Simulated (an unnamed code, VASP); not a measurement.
# Two plane-wave programs on CdI2

```
Cd I
1.0
     4.24400    0.00000    0.00000
    -2.12200    3.67541    0.00000
     0.00000    0.00000    6.85900
Cd I
1 2
Cartesian
  0.0000 0.0000 0.0000
  0.0000 2.4503 1.7093
  2.1220 1.2251 5.1497
```

Alike in both runs: task single point; functional r2SCAN; k mesh 6 × 6 × 4; occupations gaussian, width 0.05 eV; non-collinear spin, spin-orbit coupling.

```csv
,VASP,unnamed code
version,VASP 6.6.1,unnamed code
potentials or method,"VASP PAW PBE potentials, release 64 (Cd, I)","plane waves, PAW"
plane-wave cutoff (eV),550,500
valence electrons in the cell,26,54
```

The unnamed code gave:

- pressure (GPa): 1.2
- traceless stress, the component that is largest in VASP (GPa): 0.05
- rms of the force components (eV/Å): 0.029

Which values does VASP return?

Pressure (GPa): 1.3; traceless stress, the component that is largest in VASP (GPa): 0.04; rms of the force components (eV/Å): 0.043.

VASP's potentials were made for PBE, not for r2SCAN. Atom by atom the forces differ by 0.014 eV/Å (rms over components). With one functional, cell and mesh, what is left measures potentials, basis and numerics. VASP's potentials hold 26 valence electrons a cell and the unnamed code's 54, so a difference there can come from the potentials and not from the codes.

Cost of the runs:

|  | VASP | unnamed code |
| --- | --- | --- |
| wall time | not given | 137 s |
| run on | 1 core | 4 threads |
| processor | virtual AMD Turin | Intel Xeon Platinum 8259CL (Skylake/Cascade Lake) |
| launch command | `mpirun -np 1 vasp_ncl > vasp.out` | `dft run input.yaml --threads 4 --pin off --max-ram 9216MiB --backend cpu --events-out ev --progress --plain --runs-dir out` |

Each time is that of a single run on a shared host, so it is rough. A run may also have computed things that aren't shown. The unnamed code was a development build. These times show the scale of the cost.
